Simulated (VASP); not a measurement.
A run of VASP 6.6.1 is set up as follows.

The input INCAR:

```
SYSTEM = GdO
PREC = Accurate
ENCUT = 600
EDIFF = 1E-6
ISMEAR = -1
SIGMA = 0.03
LREAL = .FALSE.
LASPH = .TRUE.
NELM = 200
ALGO = Normal
ISIF = 2
LWAVE = .FALSE.
LCHARG = .TRUE.
GGA = PE
LELF = .TRUE.
LVHAR = .TRUE.
NBANDS = 19
GGA_COMPAT = .FALSE.
LMAXMIX = 6
```

KPOINTS

```
regular mesh
0
G
  12 12 12
  0 0 0
```

POSCAR

```
GdO
1.0
    0.0000000000      2.3973408047      2.3973408047
    2.3973408047      0.0000000000      2.3973408047
    2.3973408047      2.3973408047      0.0000000000
Gd O
1 1
Direct
    0.0000000000      0.0000000000      0.0000000000
    0.2500000000      0.2500000000      0.2500000000
```

Potentials or basis: VASP PAW PBE potentials, release 64 (Gd, O).

Run with:

```bash
$ cat potpaw_PBE.64/Gd/POTCAR potpaw_PBE.64/O/POTCAR > POTCAR
$ mpirun -np 1 vasp_std > vasp.out
```

Q: Estimate the pressure.

A: 47.0 GPa.

Q: Estimate the band gap on the k mesh.

A: Zero (bands 12 and 13 overlap by 0.04 eV).

Caveat: the cell stands under pressure; spin-orbit coupling is left out, which moves the levels of the heavy elements; the run has no spin polarisation; semilocal functionals describe open f shells poorly, which spoils levels, moments and volumes. With open d or f shells a metallic result of PBE can be an artefact of self-interaction; +U or a hybrid may open a gap.

Cost: the PBE single point behind this (2 atoms in its input) took 2.1 min of wall time on one MPI rank of Intel Xeon 8481C. The host was shared with other jobs.
